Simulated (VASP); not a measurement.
# GaN (F-43m) in VASP: further runs

Runs on GaN. Level: LDA. Tasks: single point.

All numbers are computed with VASP 6.6.1; they aren't measurements. Logs are shortened: lines on timing, memory, paths and dates and some standing lists are left out, and cuts for length are marked.

**1. The cell of the first run**

It takes space group F-43m (No. 216, cubic). Conventional cell: a = 4.455 Å, b = 4.455 Å, c = 4.455 Å, α = 90.00°, β = 90.00°, γ = 90.00°. Within 2.6 Å of Ga (site symmetry -43m) lie 4 N at 1.93 Å. Within 2.6 Å of N (site symmetry -43m) lie 4 Ga at 1.93 Å.

**2. Single point, LDA**

The input, INCAR:

```
SYSTEM = GaN
ALGO = Normal
EDIFF = 1E-6
ENCUT = 600
GGA_COMPAT = .False.
ISIF = 2
ISMEAR = 0
LASPH = .True.
LCHARG = .False.
LREAL = .False.
LWAVE = .False.
NBANDS = 16
NELM = 120
PREC = Accurate
SIGMA = 0.02
```

The input, KPOINTS:

```
k-points
0
Gamma
  10 10 10
  0 0 0
```

The input, POSCAR:

```
GaN
1.0
    0.0000000000      2.2277008278      2.2277008278
    2.2277008278      0.0000000000      2.2277008278
    2.2277008278      2.2277008278      0.0000000000
Ga N
1 1
Direct
    0.0000000000      0.0000000000      0.0000000000
    0.2500000000      0.2500000000      0.2500000000
```

Potentials or basis: VASP PAW LDA potentials, release 64 (Ga_d, N).

Command:

```sh
> cat potpaw_LDA.64/Ga_d/POTCAR potpaw_LDA.64/N/POTCAR > POTCAR
> mpirun -np 1 vasp_std > vasp.out
```

OUTCAR:

```text
SYSTEM = GaN
   EDIFF = 1E-6
   ENCUT = 600
   ISIF = 2
   ISMEAR = 0
   LASPH = .True.
   LREAL = .False.
   NELM = 120
   PREC = Accurate

 ion  position               nearest neighbor table
   1  0.000  0.000  0.000-   2 1.93   2 1.93   2 1.93   2 1.93
   2  0.250  0.250  0.250-   1 1.93   1 1.93   1 1.93   1 1.93

  LATTYP: Found a face centered cubic cell.
 ALAT       =     4.4554016556

  Lattice vectors:

 A1 = (   0.0000000000,   2.2277008278,   2.2277008278)
 A2 = (   2.2277008278,   0.0000000000,   2.2277008278)
 A3 = (   2.2277008278,   2.2277008278,   0.0000000000)

Analysis of symmetry for initial positions (statically):
=====================================================================
 Subroutine PRICEL returns:
 Original cell was already a primitive cell.

 Routine SETGRP: Setting up the symmetry group for a
 face centered cubic supercell.

 Subroutine GETGRP returns: Found 24 space group operations
 (whereof 24 operations were pure point group operations)
 out of a pool of 48 trial point group operations.

The static configuration has the point symmetry T_d .

Analysis of symmetry for dynamics (positions and initial velocities):
=====================================================================
 Subroutine PRICEL returns:
 Original cell was already a primitive cell.

 Routine SETGRP: Setting up the symmetry group for a
 face centered cubic supercell.

 Subroutine GETGRP returns: Found 24 space group operations
 (whereof 24 operations were pure point group operations)
 out of a pool of 48 trial point group operations.

The dynamic configuration has the point symmetry T_d .

 Subroutine INISYM returns: Found 24 space group operations
 (whereof 24 operations are pure point group operations),
 and found     1 'primitive' translations

----------------------------------------------------------------------------------------

                                     Primitive cell

  volume of cell :      22.1106

  direct lattice vectors                    reciprocal lattice vectors
     0.000000000  2.227700828  2.227700828    -0.224446655  0.224446655  0.224446655
     2.227700828  0.000000000  2.227700828     0.224446655 -0.224446655  0.224446655
     2.227700828  2.227700828  0.000000000     0.224446655  0.224446655 -0.224446655

  length of vectors
     3.150444724  3.150444724  3.150444724     0.388753011  0.388753011  0.388753011

  position of ions in fractional coordinates (direct lattice)
     0.000000000  0.000000000  0.000000000
     0.250000000  0.250000000  0.250000000

  ion indices of the primitive-cell ions
   primitive index   ion index
                 1           1
                 2           2

----------------------------------------------------------------------------------------

 KPOINTS: k-points

Automatic generation of k-mesh.
 Grid dimensions read from file:
 generate k-points for:   10   10   10

 Generating k-lattice:

  Cartesian coordinates                     Fractional coordinates (reciprocal lattice)
    -0.022444666  0.022444666  0.022444666     0.100000000  0.000000000  0.000000000
     0.022444666 -0.022444666  0.022444666     0.000000000  0.100000000  0.000000000
     0.022444666  0.022444666 -0.022444666     0.000000000  0.000000000  0.100000000

  Length of vectors
     0.038875301  0.038875301  0.038875301

  Shift w.r.t. Gamma in fractional coordinates (k-lattice)
     0.000000000  0.000000000  0.000000000

 Subroutine IBZKPT returns following result:
 ===========================================

 Found     47 irreducible k-points:

 Following reciprocal coordinates:
            Coordinates               Weight
  0.000000  0.000000  0.000000      1.000000
  0.100000  0.000000  0.000000      8.000000
  0.200000  0.000000  0.000000      8.000000
  0.300000  0.000000  0.000000      8.000000
  0.400000  0.000000  0.000000      8.000000
  0.500000  0.000000  0.000000      4.000000
[... 16 lines left out ...]
  0.300000  0.300000  0.000000      6.000000
  0.400000  0.300000  0.000000     24.000000
 [... further k-points ...]
   k-points           NKPTS =     47   k-points in BZ     NKDIM =     47   number of bands    NBANDS=     16
   number of dos      NEDOS =    301   number of ions     NIONS =      2
   total plane-waves  NPLWV =  21952
   dimension x,y,z NGX =    28 NGY =   28 NGZ =   28
   dimension x,y,z NGXF=    56 NGYF=   56 NGZF=   56
   ions per type =               1   1
   NGX,Y,Z   is equivalent  to a cutoff of  14.78, 14.78, 14.78 a.u.
   NGXF,Y,Z  is equivalent  to a cutoff of  29.55, 29.55, 29.55 a.u.
 SYSTEM =  GaN
   PREC   = accura    normal or accurate (medium, high low for compatibility)
   ISTART =      0    job   : 0-new  1-cont  2-samecut
   ICHARG =      2    charge: 1-file 2-atom 10-const
   ISPIN  =      1    spin polarized calculation?
   LNONCOLLINEAR =      F non collinear calculations
   LSORBIT =      F    spin-orbit coupling
   LASPH  =      T    aspherical Exc in radial PAW
   ENCUT  =  600.0 eV  44.10 Ry    6.64 a.u.   6.29  6.29  6.29*2*pi/ulx,y,z
   NELM   =    120;   NELMIN=  2; NELMDL= -5     # of ELM steps
   EDIFF  = 0.1E-05   stopping-criterion for ELM
   LREAL  =      F    real-space projection
[... 7 lines left out ...]
   TEBEG  =    0.0;   TEEND  =   0.0 temperature during run
   PSTRESS=    0.0 pullay stress
   NELECT =      18.0000    total number of electrons
   NUPDOWN=      -1.0000    fix difference up-down
   EMIN   =  10.00;   EMAX   =-10.00  energy-range for DOS
   EFERMI =   0.00;   METHOD = LEGACY
   ISMEAR =     0;   SIGMA  =   0.02  broadening in eV -4-tet -1-fermi 0-gaus
   EFERMI_NEDOS =   21; number of points for ismear=-14 and -15
   IALGO  =     38    algorithm
   IMIX   =      4    mixing-type and parameters
     AMIX     =   0.40;   BMIX     =  1.00
     AMIX_MAG =   1.60;   BMIX_MAG =  1.00
  volume/ion in A,a.u.               =      11.06        74.60
  Fermi-wavevector in a.u.,A,eV,Ry     =   1.528617  2.888668 31.792342  2.336671
  Thomas-Fermi vector in A             =   2.636351
   LORBIT       =      0    0 simple, 1 ext, 2 COOP (PROOUT), +10 PAW based schemes
   GGA     = CA    functional components
   LHFCALC =     F    Hartree Fock is set to
   AEXX    =    0.0000 exact exchange contribution
   IVDW    =     0    specifies the selected vdW correction
   LEPSILON=     F    determine dielectric tensor
   LRPA    =     F    only Hartree local field effects (RPA)
 non-spin polarized calculation
 Gauss-broadening in eV      SIGMA  =   0.02
  energy-cutoff  :      600.00
  volume of cell :       22.11
 maximum number of plane-waves:       754
 NGX is ok and might be reduce to    28

 number of electron      18.0000001 magnetization

 Free energy of the ion-electron system (eV)
  ---------------------------------------------------
  ext. energy  EPLUGINS =         0.00000000
  ---------------------------------------------------
  free energy    TOTEN  =       -13.94409870 eV

  energy without entropy =      -13.94409870  energy(sigma->0) =      -13.94409870

 E-fermi :   5.6251     XC(G=0): -12.3037

 val. band max:        5.4190177761   @ k =   0.0000   0.0000   0.0000
 cond. band min:       7.3909787062   @ k =   0.0000   0.0000   0.0000
 fundamental gap:      1.9719609301
 Fermi energy:         5.6251090226

 k-point     1 :       0.0000    0.0000    0.0000
  band No.  band energies     occupation
      1     -10.6889      2.00000
      2      -8.1720      2.00000
      3      -8.1720      2.00000
      4      -8.1720      2.00000
      5      -7.8177      2.00000
      6      -7.8177      2.00000
[... 8 lines left out ...]
     15      24.3617      0.00000
     16      24.3617      0.00000

 k-point     2 :       0.1000    0.0000    0.0000
  band No.  band energies     occupation
      1     -10.5693      2.00000
      2      -8.1569      2.00000
      3      -8.1569      2.00000
      4      -8.1340      2.00000
      5      -7.8192      2.00000
      6      -7.8192      2.00000
[... 8 lines left out ...]
     15      23.0799      0.00000
     16      23.0799      0.00000

 k-point     3 :       0.2000    0.0000    0.0000
  band No.  band energies     occupation
      1     -10.2675      2.00000
      2      -8.1221      2.00000
      3      -8.1221      2.00000
      4      -7.9681      2.00000
      5      -7.8181      2.00000
      6      -7.8181      2.00000
[... 8 lines left out ...]
     15      22.3046      0.00000
     16      22.3046      0.00000

 k-point     4 :       0.3000    0.0000    0.0000
  band No.  band energies     occupation
      1      -9.9497      2.00000
      2      -8.0913      2.00000
      3      -8.0913      2.00000
      4      -7.8032      2.00000
      5      -7.8032      2.00000
      6      -7.5427      2.00000
[... 8 lines left out ...]
     15      22.8131      0.00000
     16      22.8131      0.00000

 k-point     5 :       0.4000    0.0000    0.0000
  band No.  band energies     occupation
      1      -9.7655      2.00000
      2      -8.0781      2.00000
      3      -8.0781      2.00000
      4      -7.7782      2.00000
      5      -7.7782      2.00000
      6      -6.8602      2.00000
[... 8 lines left out ...]
     15      24.2576      0.00000
     16      24.2576      0.00000

 k-point     6 :       0.5000    0.0000    0.0000
  band No.  band energies     occupation
      1      -9.7139      2.00000
      2      -8.0758      2.00000
      3      -8.0758      2.00000
      4      -7.7657      2.00000
      5      -7.7657      2.00000
      6      -6.4388      2.00000
[... 8 lines left out ...]
     15      25.2907      0.00000
     16      25.2907      0.00000

 k-point     7 :       0.1000    0.1000    0.0000
  band No.  band energies     occupation
      1     -10.5299      2.00000
      2      -8.1436      2.00000
      3      -8.1436      2.00000
      4      -8.1387      2.00000
      5      -7.8293      2.00000
      6      -7.8096      2.00000
[... 8 lines left out ...]
     15      24.6726      0.00000
     16      25.0834      0.00000

 k-point     8 :       0.2000    0.1000    0.0000
  band No.  band energies     occupation
      1     -10.2902      2.00000
      2      -8.1222      2.00000
      3      -8.1074      2.00000
      4      -8.0250      2.00000
      5      -7.8278      2.00000
      6      -7.8015      2.00000
[... 8 lines left out ...]
     15      24.1643      0.00000
     16      24.3041      0.00000

 k-point     9 :       0.3000    0.1000    0.0000
  band No.  band energies     occupation
      1      -9.9825      2.00000
      2      -8.0939      2.00000
      3      -8.0720      2.00000
      4      -7.8760      2.00000
      5      -7.7877      2.00000
      6      -7.6243      2.00000
[... 8 lines left out ...]
     15      23.3147      0.00000
     16      24.2833      0.00000
[... 172 lines left out ...]
 k-point    19 :       0.5000    0.2000    0.0000
  band No.  band energies     occupation
      1      -9.6330      2.00000
      2      -8.0600      2.00000
      3      -7.9900      2.00000
      4      -7.8668      2.00000
      5      -7.7613      2.00000
      6      -6.3318      2.00000
[... 8 lines left out ...]
     15      25.8703      0.00000
     16      26.2858      0.00000

 k-point    20 :      -0.4000    0.2000    0.0000
  band No.  band energies     occupation
      1      -9.6257      2.00000
      2      -8.0653      2.00000
      3      -7.9966      2.00000
      4      -7.8325      2.00000
      5      -7.7883      2.00000
      6      -6.1841      2.00000
[... 8 lines left out ...]
     15      24.2482      0.00000
     16      25.9250      0.00000

 k-point    21 :      -0.3000    0.2000    0.0000
  band No.  band energies     occupation
      1      -9.6912      2.00000
      2      -8.0667      2.00000
      3      -8.0163      2.00000
      4      -7.8258      2.00000
      5      -7.8247      2.00000
      6      -6.7208      2.00000
[... 8 lines left out ...]
     15      22.8784      0.00000
     16      26.2919      0.00000

 k-point    22 :      -0.2000    0.2000    0.0000
  band No.  band energies     occupation
      1      -9.8523      2.00000
      2      -8.0745      2.00000
      3      -8.0568      2.00000
      4      -7.8432      2.00000
      5      -7.8369      2.00000
      6      -7.3466      2.00000
[... 8 lines left out ...]
     15      22.9176      0.00000
     16      26.2098      0.00000

 k-point    23 :       0.3000    0.3000    0.0000
  band No.  band energies     occupation
      1      -9.7609      2.00000
      2      -8.0190      2.00000
      3      -7.9622      2.00000
      4      -7.9622      2.00000
      5      -7.7620      2.00000
      6      -7.3308      2.00000
[... 8 lines left out ...]
     15      27.7312      0.00000
     16      28.3185      0.00000

 k-point    24 :       0.4000    0.3000    0.0000
  band No.  band energies     occupation
      1      -9.6413      2.00000
      2      -8.0375      2.00000
      3      -7.9249      2.00000
      4      -7.9235      2.00000
      5      -7.7508      2.00000
      6      -6.8260      2.00000
[... 8 lines left out ...]
     15      28.1207      0.00000
     16      28.1545      0.00000

 [... further k-points ...]

------------------------ aborting loop because EDIFF is reached ----------------------------------------

  FORCE on cell =-STRESS in cart. coord.  units (eV):
  Direction    XX          YY          ZZ          XY          YZ          ZX
  --------------------------------------------------------------------------------------
  -------------------------------------------------------------------------------------
  Total        0.1401891      0.1401891      0.1401891      0.0000000      0.0000000      0.0000000
  in kB       10.1583749     10.1583749     10.1583749      0.0000000      0.0000000      0.0000000
  external PRESSURE =      10.1583749 kB  Pullay stress =       0.0000000 kB

 VOLUME and BASIS-vectors are now :
 -----------------------------------------------------------------------------
  energy-cutoff  :      600.00
  volume of cell :       22.11
      direct lattice vectors                 reciprocal lattice vectors
     0.000000000  2.227700828  2.227700828    -0.224446655  0.224446655  0.224446655
     2.227700828  0.000000000  2.227700828     0.224446655 -0.224446655  0.224446655
     2.227700828  2.227700828  0.000000000     0.224446655  0.224446655 -0.224446655

 POSITION                                       TOTAL-FORCE (eV/Angst)
 -----------------------------------------------------------------------------------
      0.00000      0.00000      0.00000        -0.000000     -0.000000     -0.000000
      1.11385      1.11385      1.11385         0.000000      0.000000      0.000000
 -----------------------------------------------------------------------------------
    total drift:                               -0.000000     -0.000000      0.000000

  FREE ENERGIE OF THE ION-ELECTRON SYSTEM (eV)
  ---------------------------------------------------
  free  energy   TOTEN  =       -13.9440987044 eV

  energy  without entropy=      -13.9440987044  energy(sigma->0) =      -13.94409870
```

It took 26 s on 1 thread of Intel Xeon (Emerald Rapids), shared host; peak memory 0.15 GiB.

Results:

```
Free energy            : -13.9441 eV
Pressure               : 1.0 GPa
Band gap on the k mesh : 1.97 eV
```

[end of part 1 of 2]
